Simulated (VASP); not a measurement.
# W9S16 (a cell with a defect) in VASP: single point with PBE+D3(BJ)

Aim: the single point of W9S16 (a cell with a defect) with PBE+D3(BJ).

Everything below comes from runs of VASP 6.6.1. Logs are shortened: lines on timing, memory, paths and dates and some standing lists are left out, and cuts for length are marked.

## Step 1: The cell of the first run

The cell holds a defect, 25 atoms: a = 6.308 Å, b = 6.308 Å, c = 12.145 Å, α = 90.00°, β = 90.00°, γ = 120.00°.

## Step 2: Single point, PBE+D3(BJ) (with an interstitial atom, then relaxed in part)

INCAR reads:

```
SYSTEM = W9S16
  ALGO = Normal
  EDIFF = 1E-7
  ENCUT = 520
  GGA = PE
  ISIF = 2
  ISMEAR = 0
  IVDW = 12
  LASPH = .TRUE.
  LCHARG = .FALSE.
  LREAL = Auto
  LWAVE = .FALSE.
  NBANDS = 129
  NELECT = 220.0
  NELM = 80
  PREC = Accurate
  SIGMA = 0.01
```

KPOINTS reads:

```
Automatic mesh
0
Gamma
  3 3 2
  0 0 0.5
```

POSCAR reads:

```
W9S16
1.0
   -3.1540891670     -5.4630426888      0.0000000000
    6.3081783340      0.0000000000      0.0000000000
    0.0000000000      0.0000000000     12.1448340132
W S
9 16
Direct
    0.1608672594      0.8266217503      0.7379778107
    0.1609188952      0.3338115048      0.7379469240
    0.6504304843      0.8249443177      0.7354490714
    0.6638891025      0.3315173931      0.7421053931
    0.3510433340      0.1746553076      0.2627328624
    0.3376028148      0.6680467326      0.2560433759
    0.8406000463      0.1729848194      0.2602232639
    0.8405689994      0.6659250896      0.2602283230
    0.0007378045     -0.0003630029     -0.0009499813
    0.1773305649      0.8474122833      0.1303348528
    0.1775496890      0.3283691227      0.1303785059
    0.6757906030      0.8370939643      0.1307925153
    0.6770844720      0.3376678792      0.1283270206
    0.3313529221      0.1653948458      0.6110631144
    0.3212367588      0.6604042317      0.6065509737
    0.8252489893      0.1642604750      0.6096940295
    0.8252019838      0.6602700408      0.6097223369
    0.1762191909      0.8353299076      0.3884673701
    0.1762614542      0.3392839555      0.3884400988
    0.6700990856      0.8341983311      0.3871288882
    0.6802755914      0.3392826441      0.3916050280
    0.3256524237      0.1626858330      0.8673415228
    0.3244628436      0.6620314707      0.8699234622
    0.8241531789      0.1522333487      0.8678266515
    0.8238201082      0.6710697828      0.8677648260
```

Potentials or basis: VASP PAW PBE potentials, release 64 (W_sv, S).

On the command line:

```
$ cat potpaw_PBE.64/W_sv/POTCAR potpaw_PBE.64/S/POTCAR > POTCAR
$ mpirun -np 1 vasp_std > vasp.out
```

OUTCAR:

```text
SYSTEM = W9S16
   EDIFF = 1E-7
   ENCUT = 520
   GGA = PE
   ISIF = 2
   ISMEAR = 0
   IVDW = 12
   LASPH = .TRUE.
   LREAL = Auto
   NELECT = 220.0
   NELM = 80
   PREC = Accurate
 IVDW          = 12

 ion  position               nearest neighbor table
   1  0.161  0.827  0.738-  15 2.39  23 2.40  17 2.41  14 2.41  22 2.42  25 2.43   3 3.09   2 3.11
                             4 3.13   4 3.18   2 3.20   3 3.21
   2  0.161  0.334  0.738-  15 2.39  23 2.41  16 2.41  14 2.41  22 2.42  24 2.42   3 3.09   1 3.11
                             4 3.13   4 3.18   1 3.20   3 3.22
   3  0.650  0.825  0.735-  15 2.38  16 2.40  17 2.40  25 2.40  24 2.41  23 2.42   2 3.09   1 3.09
                             4 3.15   4 3.16   1 3.21   2 3.22
   4  0.664  0.332  0.742-  22 2.39  25 2.40  24 2.40  16 2.41  17 2.41  14 2.42   2 3.13   1 3.13
                             3 3.15   3 3.16   1 3.18   2 3.18
   5  0.351  0.175  0.263-  21 2.38  18 2.40  19 2.40  11 2.40  10 2.41  13 2.42   7 3.09   8 3.09
                             6 3.16   6 3.16   8 3.21   7 3.21
   6  0.338  0.668  0.256-  12 2.39  11 2.40  10 2.40  18 2.41  19 2.41  20 2.42   8 3.13   7 3.13
                             5 3.16   5 3.16   7 3.18   8 3.18
   7  0.841  0.173  0.260-  21 2.39  13 2.40  19 2.41  20 2.41  12 2.42  11 2.43   5 3.09   8 3.11
                             6 3.13   6 3.18   8 3.20   5 3.21
   8  0.841  0.666  0.260-  21 2.39  13 2.40  18 2.41  20 2.41  12 2.42  10 2.42   5 3.09   7 3.11
                             6 3.13   6 3.18   7 3.20   5 3.21
   9  0.001  1.000  0.999-  22 2.39  12 2.39  25 2.40  10 2.40  11 2.40  24 2.40
  10  0.177  0.847  0.130-   9 2.40   6 2.40   5 2.41   8 2.42
  11  0.178  0.328  0.130-   9 2.40   6 2.40   5 2.40   7 2.43
  12  0.676  0.837  0.131-   9 2.39   6 2.39   7 2.42   8 2.42
  13  0.677  0.338  0.128-   7 2.40   8 2.40   5 2.42
  14  0.331  0.165  0.611-   1 2.41   2 2.41   4 2.42
  15  0.321  0.660  0.607-   3 2.38   2 2.39   1 2.39
  16  0.825  0.164  0.610-   3 2.40   2 2.41   4 2.41
  17  0.825  0.660  0.610-   3 2.40   1 2.41   4 2.41
  18  0.176  0.835  0.388-   5 2.40   8 2.41   6 2.41
  19  0.176  0.339  0.388-   5 2.40   7 2.41   6 2.41
  20  0.670  0.834  0.387-   8 2.41   7 2.41   6 2.42
  21  0.680  0.339  0.392-   5 2.38   7 2.39   8 2.39
  22  0.326  0.163  0.867-   9 2.39   4 2.39   2 2.42   1 2.42
  23  0.324  0.662  0.870-   1 2.40   2 2.41   3 2.42
  24  0.824  0.152  0.868-   4 2.40   9 2.40   3 2.41   2 2.42
  25  0.824  0.671  0.868-   9 2.40   4 2.40   3 2.40   1 2.43

  LATTYP: Found a hexagonal cell.
 ALAT       =     6.3081783340
 C/A-ratio  =     1.9252521679

  Lattice vectors:

 A1 = (  -3.1540891670,  -5.4630426888,   0.0000000000)
 A2 = (   6.3081783340,   0.0000000000,   0.0000000000)
 A3 = (   0.0000000000,   0.0000000000,  12.1448340132)

Analysis of symmetry for initial positions (statically):
=====================================================================
 Subroutine PRICEL returns:
 Original cell was already a primitive cell.
[... 166 lines left out ...]
   EFERMI =   0.00;   METHOD = LEGACY
   ISMEAR =     0;   SIGMA  =   0.01  broadening in eV -4-tet -1-fermi 0-gaus
   EFERMI_NEDOS =   21; number of points for ismear=-14 and -15
   IALGO  =     38    algorithm
   IMIX   =      4    mixing-type and parameters
     AMIX     =   0.40;   BMIX     =  1.00
     AMIX_MAG =   1.60;   BMIX_MAG =  1.00
  volume/ion in A,a.u.               =      16.74       112.98
  Fermi-wavevector in a.u.,A,eV,Ry     =   1.321211  2.496728 23.750327  1.745600
  Thomas-Fermi vector in A             =   2.450982
   LORBIT       =      0    0 simple, 1 ext, 2 COOP (PROOUT), +10 PAW based schemes
   GGA     = PE    functional components
   LHFCALC =     F    Hartree Fock is set to
   AEXX    =    0.0000 exact exchange contribution
   IVDW    =    12    specifies the selected vdW correction
   LEPSILON=     F    determine dielectric tensor
   LRPA    =     F    only Hartree local field effects (RPA)
 non-spin polarized calculation
 Gauss-broadening in eV      SIGMA  =   0.01
  energy-cutoff  :      520.00
  volume of cell :      418.53
 maximum number of plane-waves:     11289
   NGX = 23   NGY = 23   NGZ = 45

 number of electron     219.9999998 magnetization

 Free energy of the ion-electron system (eV)
  ---------------------------------------------------
  ext. energy  EPLUGINS =         0.00000000
  ---------------------------------------------------
  free energy    TOTEN  =      -212.82784067 eV

  energy without entropy =     -212.82717739  energy(sigma->0) =     -212.82750903

 E-fermi :   8.6513     XC(G=0): -11.3261

 val. band max:        8.6400190913   @ k =  -0.0000   0.3333   0.2500
 cond. band min:       8.6599185447   @ k =   0.3333   0.0000   0.2500
 fundamental gap:      0.0198994535
 Fermi energy:         8.6512885937

 k-point     1 :       0.0000    0.0000    0.2500
  band No.  band energies     occupation
      1     -66.5238      2.00000
      2     -66.5230      2.00000
      3     -66.2500      2.00000
      4     -66.2495      2.00000
      5     -66.2398      2.00000
      6     -66.2394      2.00000
[... 1114 lines left out ...]
    121      10.0492      0.00000
    122      10.2079      0.00000
 [bands above 122 left out]

------------------------ aborting loop because EDIFF is reached ----------------------------------------

 Edisp (eV)  -11.55417

 E8    (eV) :    -4.9120

  FORCE on cell =-STRESS in cart. coord.  units (eV):
  Direction    XX          YY          ZZ          XY          YZ          ZX
  --------------------------------------------------------------------------------------
  -------------------------------------------------------------------------------------
  Total     -22.40617   -20.69787   -17.46140    -0.00764    -1.31570    -0.02808
  in kB     -85.77252   -79.23299   -66.84354    -0.02925    -5.03661    -0.10749
  external pressure =      -77.28 kB  Pullay stress =        0.00 kB

 VOLUME and BASIS-vectors are now :
 -----------------------------------------------------------------------------
  energy-cutoff  :      520.00
  volume of cell :      418.53
      direct lattice vectors                 reciprocal lattice vectors
    -3.154089167 -5.463042689  0.000000000     0.000000000 -0.183048176  0.000000000
     6.308178334  0.000000000  0.000000000     0.158524371 -0.091524088  0.000000000
     0.000000000  0.000000000 12.144834013     0.000000000  0.000000000  0.082339536

 POSITION                                       TOTAL-FORCE (eV/Angst)
 -----------------------------------------------------------------------------------
      4.70709     -0.87882      8.96262         0.001132      0.004019      0.001072
      1.59819     -0.87911      8.96224        -0.004888      0.003571     -0.000951
      3.15238     -3.55333      8.93191        -0.000952      0.003558     -0.020211
     -0.00269     -3.62685      9.01275         0.000735     -0.000113     -0.029531
     -0.00547     -1.91776      3.19085         0.000451     -0.001663      0.017297
      3.14933     -1.84434      3.10960        -0.002924      0.003489      0.031937
[... 17 lines left out ...]
     -1.63914     -4.50238     10.53961         0.016531      0.015737      0.014791
      1.63483     -4.50056     10.53886        -0.015457      0.011664      0.013855
 -----------------------------------------------------------------------------------
    total drift:                                0.003341      0.005761     -0.000619

  FREE ENERGIE OF THE ION-ELECTRON SYSTEM (eV)
  ---------------------------------------------------
  free  energy   TOTEN  =      -224.3820098992 eV

  energy  without entropy=     -224.3813466172  energy(sigma->0) =     -224.38167826
```

OSZICAR:

```text
N       E                     dE             d eps       ncg     rms          rms(c)
DAV:   1     0.257844924791E+04    0.25784E+04   -0.11699E+05  2442   0.174E+03
DAV:   2     0.152806795370E+02   -0.25632E+04   -0.24953E+04  2578   0.502E+02
DAV:   3    -0.214281508230E+03   -0.22956E+03   -0.22280E+03  2848   0.138E+02
DAV:   4    -0.224048734170E+03   -0.97672E+01   -0.95775E+01  2740   0.266E+01
[... 11 lines left out ...]
DAV:  16    -0.212827838863E+03   -0.25123E-04   -0.53631E-05  2748   0.233E-02    0.193E-02
DAV:  17    -0.212827841041E+03   -0.21782E-05   -0.61423E-06  2788   0.778E-03    0.776E-03
DAV:  18    -0.212827840902E+03    0.13906E-06   -0.12643E-06  2876   0.425E-03    0.408E-03
DAV:  19    -0.212827840738E+03    0.16339E-06   -0.27659E-07  2028   0.214E-03    0.227E-03
DAV:  20    -0.212827840672E+03    0.66066E-07   -0.88394E-08  1588   0.117E-03
   1 F= -.22438201E+03 E0= -.22438168E+03  d E =-.663282E-03
```

stdout:

```text
POSCAR found type information on POSCAR W S
 POSCAR found :  2 types and      25 ions
 scaLAPACK will be used
 LDA part: xc-table for (Slater+PW92), standard interpolation
 POSCAR, INCAR and KPOINTS ok, starting setup
 FFT: planning ... GRIDC
 FFT: planning ... GRID_SOFT
 FFT: planning ... GRID
 WAVECAR not read
 entering main loop
 the old and the new charge density differ
 old charge density:   222.00000 new  220.00000
    0.792E+01
```

Run time: 18 min. Hardware: 1 thread of Intel Xeon Platinum 8259CL at 2.50GHz (Skylake/Cascade Lake), shared host; peak memory 0.64 GiB.

What came out:

```
Free energy                : -224.3820 eV
Largest force              : 0.032 eV/Å
Dispersion energy per atom : -0.462 eV
```

Forces on the atoms (eV/Å):
```
W    0.001  0.004  0.001
W   -0.005  0.004 -0.001
W   -0.001  0.004 -0.020
W    0.001  0.000 -0.030
W    0.000 -0.002  0.017
W   -0.003  0.003  0.032
W   -0.001 -0.006 -0.007
W    0.002 -0.003 -0.005
W    0.002  0.000  0.004
S   -0.016 -0.016 -0.011
S    0.019 -0.012 -0.012
S   -0.006  0.011 -0.015
S    0.003  0.009 -0.015
S    0.001 -0.002  0.004
S   -0.001  0.001 -0.004
S    0.004 -0.006  0.004
S   -0.004 -0.004  0.005
S   -0.006  0.004 -0.005
S    0.008  0.002 -0.001
S    0.003  0.005 -0.002
S    0.001 -0.001  0.008
S    0.000 -0.017  0.016
S   -0.002 -0.006  0.007
S    0.017  0.016  0.015
S   -0.015  0.012  0.014
```

Caveat: the k points lie up to 0.38 Å⁻¹ apart; the cell carries a net charge on a neutralising background, which shifts energy and pressure; the cell differs from its parent crystal (with an interstitial atom, then relaxed in part); the cell is charged against a uniform background, so pressure and absolute levels hang on convention; spin-orbit coupling is left out, which moves the levels of the heavy elements.
